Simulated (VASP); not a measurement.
Crystal: B3WC2.

```
B W C
1.0
     5.00445    0.00000    0.00000
    -2.50223    4.33398    0.00000
     0.00000    0.00000    2.77965
B W C
3 1 2
Direct
  0.50000 0.00000 0.50000
  0.50000 0.50000 0.50000
  0.00000 0.50000 0.50000
  0.00000 0.00000 0.00000
  0.33333 0.66667 0.00000
  0.66667 0.33333 0.00000
```

The cell was generated, and may not be a known phase.

| Quantity | Value |
| --- | --- |
| Program | VASP 6.6.1 |
| Task | relaxation of cell and atoms |
| Functional | PBE |
| Potentials or basis | VASP PAW PBE potentials, release 64 (B, W_sv, C) |
| Cutoff | 600 eV |
| k mesh | 6 × 6 × 6 |
| Occupations | gaussian, width 0.1 eV |
| Spin | no spin polarisation |

At the start: pressure -44.1 GPa; volume 10.05 Å³/atom.

Task: How do energy, volume and symmetry change on relaxing?

Result: Over 8 steps the energy falls by 519.4 meV/atom and the volume is 7.31 Å³/atom (-27.2 %); space group P6/mmm (No. 191, to 0.1 Å) before and after.

Step by step:
| step | energy change (eV) | largest force (eV/Å) | pressure (GPa) | volume (Å³) |
| --- | --- | --- | --- | --- |
| 1 | 0.0000 | 0.0000 | -44.13 | 60.29 |
| 2 | -2.0496 | 0.0000 | 50.64 | 39.22 |
| 3 | -2.8093 | 0.0000 | 0.63 | 44.85 |
| 4 | -3.1095 | 0.0000 | 1.61 | 43.76 |
| 5 | -3.1144 | 0.0000 | 2.05 | 43.57 |
| 6 | -3.1145 | 0.0000 | 2.00 | 43.60 |
| 7 | -3.1145 | 0.0000 | -1.97 | 44.17 |
| 8 | -3.1163 | 0.0000 | 0.00 | 43.88 |

Final structure:
```xyz
6
Lattice="4.3578 0.0000 0.0000 -2.1789 3.7740 0.0000 0.0000 0.0000 2.6680" Properties=species:S:1:pos:R:3 pbc="T T T"
B     2.1789    0.0000    1.3340
B     1.0895    1.8870    1.3340
B    -1.0895    1.8870    1.3340
W     0.0000    0.0000    0.0000
C     0.0000    2.5160    0.0000
C     2.1789    1.2580    0.0000
```

Caveat: the k points lie up to 0.39 Å⁻¹ apart in the final cell, too coarse for converged energies and pressures of a metal; the volume moved by over 15 % at a fixed basis, so the end points are rough; an odd number of electrons without spin polarisation forces a metal; a magnetic or distorted state may lie lower.

The PBE cell relaxation behind this (6 atoms in its input) took 5.8 min of wall time on one MPI rank of Intel Xeon 8481C. Command: `mpirun -np 1 vasp_std > vasp.out`. The host was shared, so the time is rough.
